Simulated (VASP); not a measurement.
A run of VASP 6.6.1 is set up as follows.

The input INCAR:

```
SYSTEM = GaSb
  PREC = Accurate
  ENCUT = 600
  EDIFF = 1E-8
  ISMEAR = -1
  SIGMA = 0.1
  LREAL = .FALSE.
  LASPH = .TRUE.
  NELM = 60
  ALGO = Normal
  ISIF = 3
  LWAVE = .FALSE.
  LCHARG = .TRUE.
  GGA = PS
  IBRION = 6
  NFREE = 2
  POTIM = 0.015
  NSW = 1
```

The input KPOINTS:

```
regular mesh
0
G
  14 14 14
  0 0 0
```

POSCAR

```
GaSb
1.0
    0.0000000000      2.9505607750      2.9505607750
    2.9505607750      0.0000000000      2.9505607750
    2.9505607750      2.9505607750      0.0000000000
Ga Sb
1 1
Direct
    0.0000000000      0.0000000000      0.0000000000
    0.7500000000      0.7500000000      0.7500000000
```

Potentials or basis: VASP PAW PBE potentials, release 64 (Ga_d, Sb).

The run is started by

```console
$ cat potpaw_PBE.64/Ga_d/POTCAR potpaw_PBE.64/Sb/POTCAR > POTCAR
$ mpirun -np 1 vasp_std > vasp.out
```

**Question.** Predict the elastic constants C11, C12, C44.

**Answer.** 112, 69, 43 GPa.

**Question.** Estimate the Voigt bulk modulus.

**Answer.** 83 GPa.

**Question.** Estimate the highest phonon frequency at Γ, LO-TO splitting left out.

**Answer.** 251 cm⁻¹.

Phonon frequencies in cm⁻¹ (negative: imaginary):
```
              q point        frequencies
(0.000, 0.000, 0.000)  0 0 0 251 251 251
```

Pressure term: the cell is under a pressure of 7.1 GPa, the mean of the first three numbers on the first "in kB" line of OUTCAR. VASP's IBRION = 6 tables leave the pressure out of the nine constants of the upper-left block (C11, C12, …, C33). This is a convention, and it matters only for a stressed cell: the moduli and the test of stability need the slopes of stress against strain, which include it. So 7.1 GPa was added to those nine, and the others, such as C44, are unchanged. That makes C11 112 GPa in place of 105, and the Voigt bulk modulus 83 GPa in place of 76.

Caveat: the cell is under stress, which shifts elastic constants; the PAW data sets were made with another functional, which shifts forces and pressure a little.

Timing: the PBEsol elastic-constant run behind this (2 atoms in its input) took 89 min (wall time) on one MPI rank of virtual AMD Turin. The host was shared, so the time is rough.
